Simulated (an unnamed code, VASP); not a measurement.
# One calculation of SiO2, two programs

Contents of INCAR:

```
ALGO = Normal
EDIFF = 1E-6
ENCUT = 600
GGA = CA
GGA_COMPAT = F
ISIF = 2
ISMEAR = 0
LASPH = T
LCHARG = T
LELF = T
LREAL = F
LVHAR = T
LWAVE = F
NBANDS = 25
NELM = 120
PREC = Accurate
SIGMA = 0.05
```

Contents of KPOINTS:

```
k-points
0
Gamma
  6 6 8
```

The input POSCAR:

```
SiO2
1.0
    4.1548619926      0.0000000000      0.0000000000
    0.0000000000      4.1548619926      0.0000000000
    0.0000000000      0.0000000000      2.6614337312
Si O
2 4
Direct
    0.5000000000      0.5000000000      0.5000000000
    0.0000000000      0.0000000000      0.0000000000
    0.6944352006      0.7223542988     -0.2179276505
    0.1944352006      0.8055647994      0.5000000000
    0.3055647994      0.3055647994      0.0000000000
    0.8055647994      0.1944352006      0.5000000000
```

Input for the unnamed code:

```yaml
crystal:
  lattice:
    - [4.1548619926, 0.0, 0.0]
    - [0.0, 4.1548619926, 0.0]
    - [0.0, 0.0, 2.6614337312]
  atoms:
    - { symbol: Si, position: [0.5, 0.5, 0.5] }
    - { symbol: Si, position: [0.0, 0.0, 0.0] }
    - { symbol: O, position: [0.6944352006, 0.7223542988, -0.2179276505] }
    - { symbol: O, position: [0.1944352006, 0.8055647994, 0.5] }
    - { symbol: O, position: [0.3055647994, 0.3055647994, 0.0] }
    - { symbol: O, position: [0.8055647994, 0.1944352006, 0.5] }
basis:
  ecutwfc: 420
kpoints:
  mp_grid: { grid: [6, 6, 8] }
hamiltonian:
  xc: lda
  pseudopotentials: { kind: paw, paw: { folder: soft_1 } }
scf:
  occupations: { method: gaussian, width: 0.05 }
output:
  forces: true
  stress: true
  eigenvalues: true
```

Alike in both runs: task single point; functional LDA; k mesh 6 × 6 × 8; occupations gaussian, width 0.05 eV; no spin polarisation.

|  | VASP | unnamed code |
| --- | --- | --- |
| version | VASP 6.6.1 | unnamed code |
| potentials or method | VASP PAW LDA potentials, release 64 (Si, O), cutoff 600 eV | scalar-relativistic, plane waves, PAW |
| valence electrons in the cell | 32 | 32 |

The unnamed code gave:

- gap on the k mesh at the Fermi level (eV): 4.39
- least direct gap on the mesh (eV): 4.39
- pressure (GPa): 21.8
- traceless stress, the component that is largest in VASP (GPa): 17.78
- rms of the force components (eV/Å): 3.541

**Question.** Estimate VASP's values.

**Answer.** gap on the k mesh at the Fermi level (eV): 4.37; least direct gap on the mesh (eV): 4.37; pressure (GPa): 22.2; traceless stress, the component that is largest in VASP (GPa): 17.70; rms of the force components (eV/Å): 3.552.

LDA's correlation is that of Perdew and Zunger in VASP and of Perdew and Wang (1992) in the unnamed code. Atom by atom the forces differ by 0.027 eV/Å (rms over components).

How long it took:

- unnamed code: 18 s of wall time on 2 threads of an Arm Neoverse N1, started by `dft run input.yaml --threads 2 --pin off --max-ram 4096MiB --backend cpu --events-out ev --progress --plain --runs-dir out`.

Each time is that of a single run on a host shared with other jobs, which can slow it. A run may also have computed things that aren't shown. The unnamed code was a development build. These times show the scale of the cost.
